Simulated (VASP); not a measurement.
# Ti4Bi2Te in VASP: a series of runs, part 2 of 2

VASP 6.6.1.

## 4. Relaxation of cell and atoms, PBE

This run uses another cell than the first one, of 26.10 Å³/atom.

INCAR

```
PREC     = Accurate       # precision mode
ENCUT    = 600            # plane-wave cutoff, eV
EDIFF    = 1E-6           # SCF threshold, eV
ISMEAR   = 0              # smearing method
SIGMA    = 0.2            # smearing width, eV
LREAL    = False          # projectors in reciprocal space
LASPH    = True           # aspherical terms in the spheres
NELM     = 60             # most SCF steps
ALGO     = Normal         # electronic algorithm
ISIF     = 3              # what is computed and relaxed
LWAVE    = False          # write WAVECAR
LCHARG   = False          # write CHGCAR
GGA      = PE             # functional
IBRION   = 2              # ionic algorithm
NSW      = 36             # ionic steps
EDIFFG   = -0.08          # ionic threshold
```

KPOINTS

```
regular mesh
0
Gamma
  4 4 2
```

POSCAR

```
Ti4Bi2Te
1.0
    4.9188822400      0.0000000000      0.0000000000
   -2.4594411200      4.2598769800      0.0000000000
    0.0000000000      0.0000000000      8.7205339900
Ti Bi Te
4 2 1
Direct
    0.3333333300      0.6666666700      0.5000000000
    0.6666666700      0.3333333300      0.5000000000
    0.0000000000      0.0000000000      0.3265767600
    0.0000000000      0.0000000000      0.6734232400
    0.3333333300      0.6666666700      0.0000000000
    0.6666666700      0.3333333300      0.0000000000
    0.0000000000      0.0000000000      0.0000000000
```

Potentials or basis: VASP PAW PBE potentials, release 64 (Ti_sv, Bi_d, Te).

Launch:

```bash
$ cat potpaw_PBE.64/Ti_sv/POTCAR potpaw_PBE.64/Bi_d/POTCAR potpaw_PBE.64/Te/POTCAR > POTCAR
$ mpirun -np 1 vasp_std > vasp.out
```

OUTCAR:

```text
PREC = Accurate
   ENCUT = 600
   EDIFF = 1E-6
   ISMEAR = 0
   LREAL = False
   LASPH = True
   NELM = 60
   ISIF = 3
   GGA = PE
   IBRION = 2
   NSW = 36
   EDIFFG = -0.08

 ion  position               nearest neighbor table
   1  0.333  0.667  0.500-   2 2.84   2 2.84   2 2.84
   2  0.667  0.333  0.500-   1 2.84   1 2.84   1 2.84
   3  0.000  0.000  0.327-   7 2.85
   4  0.000  0.000  0.673-   7 2.85
   5  0.333  0.667  0.000-   7 2.84   6 2.84   6 2.84   7 2.84   7 2.84   6 2.84
   6  0.667  0.333  0.000-   7 2.84   5 2.84   5 2.84   7 2.84   7 2.84   5 2.84
   7  0.000  0.000  0.000-   5 2.84   6 2.84   6 2.84   5 2.84   6 2.84   5 2.84   3 2.85   4 2.85

  LATTYP: Found a hexagonal cell.
 ALAT       =     4.9188822400
 C/A-ratio  =     1.7728690309

  Lattice vectors:

 A1 = (   4.9188822400,   0.0000000000,   0.0000000000)
 A2 = (  -2.4594411200,   4.2598769800,   0.0000000000)
 A3 = (   0.0000000000,   0.0000000000,   8.7205339900)

Analysis of symmetry for initial positions (statically):
=====================================================================
 Subroutine PRICEL returns:
 Original cell was already a primitive cell.

 Routine SETGRP: Setting up the symmetry group for a
 hexagonal supercell.

 Subroutine GETGRP returns: Found 24 space group operations
 (whereof 24 operations were pure point group operations)
 out of a pool of 24 trial point group operations.

The static configuration has the point symmetry D_6h.

[... 140 lines left out ...]
  volume of cell :      182.73
 maximum number of plane-waves:      6112
 NGX is ok and might be reduce to    40

--------------------------------------- Ionic step        1  -------------------------------------------

 number of electron      84.0000001 magnetization

 Free energy of the ion-electron system (eV)
  ---------------------------------------------------
  ext. energy  EPLUGINS =         0.00000000
  ---------------------------------------------------
  free energy    TOTEN  =       -33.72654936 eV

  energy without entropy =      -33.49577359  energy(sigma->0) =      -33.61116147

 E-fermi :   7.0622     XC(G=0): -10.0207

 val. band max:        7.0611268703   @ k =   0.2500   0.2500   0.5000
 cond. band min:       7.0723976815   @ k =   0.5000  -0.0000   0.5000
 fundamental gap:      0.0112708113
 Fermi energy:         7.0622188141

 k-point     1 :       0.0000    0.0000    0.0000
  band No.  band energies     occupation
      1     -50.4693      2.00000
      2     -50.4573      2.00000
      3     -50.0766      2.00000
      4     -50.0005      2.00000
      5     -26.7311      2.00000
      6     -26.7140      2.00000
[... 658 lines left out ...]
--------------------------------------- Ionic step        7  -------------------------------------------

 number of electron      83.9999995 magnetization

 Free energy of the ion-electron system (eV)
  ---------------------------------------------------
  ext. energy  EPLUGINS =         0.00000000
  ---------------------------------------------------
  free energy    TOTEN  =       -37.13915850 eV

  energy without entropy =      -36.88195860  energy(sigma->0) =      -37.01055855

 E-fermi :   6.7148     XC(G=0):  -9.9839

 val. band max:        6.6900508128   @ k =   0.5000  -0.0000   0.5000
 cond. band min:       6.7168851013   @ k =   0.5000  -0.0000   0.5000
 fundamental gap:      0.0268342885
 Fermi energy:         6.7148152917

 k-point     1 :       0.0000    0.0000    0.0000
  band No.  band energies     occupation
      1     -50.7376      2.00000
      2     -50.7131      2.00000
      3     -50.3026      2.00000
      4     -49.9607      2.00000
      5     -27.2367      2.00000
      6     -27.0828      2.00000
[... 447 lines left out ...]
  FREE ENERGIE OF THE ION-ELECTRON SYSTEM (eV)
  ---------------------------------------------------
  free  energy   TOTEN  =       -37.1391585008 eV

  energy  without entropy=      -36.8819585954  energy(sigma->0) =      -37.01055855

 reached required accuracy - stopping structural energy minimisation
```

OSZICAR:

```text
N       E                     dE             d eps       ncg     rms          rms(c)
DAV:   1     0.115974690297E+04    0.11597E+04   -0.45656E+04   800   0.213E+03
DAV:   2     0.122700268308E+03   -0.10370E+04   -0.10220E+04   800   0.625E+02
DAV:   3    -0.182481378847E+02   -0.14095E+03   -0.13727E+03  1148   0.216E+02
[... 112 lines left out ...]
DAV:   6    -0.371391099523E+02   -0.47024E-05   -0.15086E-03  1108   0.199E-01    0.529E-02
DAV:   7    -0.371391462291E+02   -0.36277E-04   -0.12888E-04  1298   0.496E-02    0.424E-02
DAV:   8    -0.371391595715E+02   -0.13342E-04   -0.10020E-04  1316   0.394E-02    0.109E-02
DAV:   9    -0.371391593446E+02    0.22683E-06   -0.11946E-05  1102   0.141E-02    0.523E-03
DAV:  10    -0.371391585008E+02    0.84388E-06   -0.17346E-06   710   0.687E-03
   7 F= -.37139159E+02 E0= -.37010559E+02  d E =-.640689E-01
```

Wall time 7.4 min (1 thread of Intel Xeon 6975P-C (Granite Rapids), shared host); peak memory 0.39 GiB.

Results:

| Quantity | Value |
| --- | --- |
| Free energy | -37.1392 eV |
| Relaxed volume | 26.65 Å³/atom |
| Relaxed cell | a = 5.403 Å, b = 5.403 Å, c = 7.378 Å, α = 90.00°, β = 90.00°, γ = 120.00° |
| Space group after relaxing (to 0.1 Å) | P6/mmm (No. 191) |
| Energy gained by relaxing | 487.5 meV/atom |
| Ionic steps | 7 |
| Pressure after relaxing | 0.3 GPa |
| Largest force after relaxing | 0.022 eV/Å |
| Band gap on the k mesh | zero (bands 42 and 43 overlap by 0.25 eV) |

Forces in eV/Å, atoms in the order of the input:
```
Ti   0.000  0.000  0.000
Ti   0.000  0.000  0.000
Ti   0.000  0.000  0.022
Ti   0.000  0.000 -0.022
Bi   0.000  0.000  0.000
Bi   0.000  0.000  0.000
Te   0.000  0.000  0.000
```

Step by step:
| step | energy change (eV) | largest force (eV/Å) | pressure (GPa) | volume (Å³) |
| --- | --- | --- | --- | --- |
| 1 | 0.0000 | 1.6406 | 9.44 | 182.73 |
| 2 | -2.3388 | 1.3098 | -7.05 | 222.83 |
| 3 | -2.5631 | 1.3497 | -4.76 | 211.99 |
| 4 | -3.3092 | 1.1325 | -1.57 | 193.53 |
| 5 | -3.3485 | 1.0580 | -0.33 | 188.64 |
| 6 | -3.4079 | 0.2516 | 0.52 | 185.97 |
| 7 | -3.4126 | 0.0217 | 0.31 | 186.54 |

Final structure:
```
Ti Bi Te
1.0
     5.40325    0.00000    0.00000
    -2.70163    4.67935    0.00000
     0.00000    0.00000    7.37779
Ti Bi Te
4 2 1
Direct
  0.33333 0.66667 0.50000
  0.66667 0.33333 0.50000
  0.00000 0.00000 0.35065
  0.00000 0.00000 0.64935
  0.33333 0.66667 0.00000
  0.66667 0.33333 0.00000
  0.00000 0.00000 0.00000
```

Levels at points of the mesh, in eV from the Fermi level:
```csv
k point,band 40,band 41,band 42,band 43,band 44,band 45
"(0.00, 0.00, 0.00)",-0.40,-0.17,-0.16,-0.16,0.21,0.76
"(0.50, 0.00, 0.00)",-0.39,-0.09,-0.06,0.05,0.08,0.44
"(0.00, 0.00, 0.50)",-0.40,-0.35,-0.21,-0.15,-0.15,0.53
"(0.50, 0.00, 0.50)",-0.12,-0.02,0.00,0.14,0.39,0.64
```

Caveat: the k points lie up to 0.43 Å⁻¹ apart in the final cell; a cell axis changed by over 15 % at a fixed basis, so the end point is rough; spin-orbit coupling is left out, which moves the levels of the heavy elements.

## 5. The runs side by side

```tsv
task	cell	k mesh	cutoff (eV)	smearing	second try	gap on the mesh (eV)	pressure (GPa)	largest force (eV/Å)
single point	a = 5.731, b = 5.731, c = 5.198 Å, angles 90.0, 90.0, 120.0°, 7 atoms, atomic positions A	3 × 3 × 3	550	gaussian 0.2 eV	not_converged	none	-0.3	0.01
single point	a = 5.746, b = 5.746, c = 5.150 Å, angles 90.0, 90.0, 120.0°, 7 atoms, atomic positions B	6 × 6 × 6	520	gaussian 0.1 eV	-	none	0.0	-
relaxation of cell and atoms	relaxed from a = 4.919, b = 4.919, c = 8.721 Å, angles 90.0, 90.0, 120.0°, 7 atoms, atomic positions C	4 × 4 × 2	600	gaussian 0.2 eV	-	none	0.3	0.02
```

Alike in all rows: level PBE; potentials or basis VASP PAW PBE potentials, release 64 (Ti_sv, Bi_d, Te); no spin polarisation.

Caveats: some runs use coarse meshes; spin-orbit coupling is left out, which moves the levels of the heavy elements; a cell axis changed by over 15 % at a fixed basis, so the end point is rough (at least some runs).

Absolute energies hang on the potentials; compare differences alone.

The gap in the log of VASP goes by the Fermi energy; the results here count the filled bands.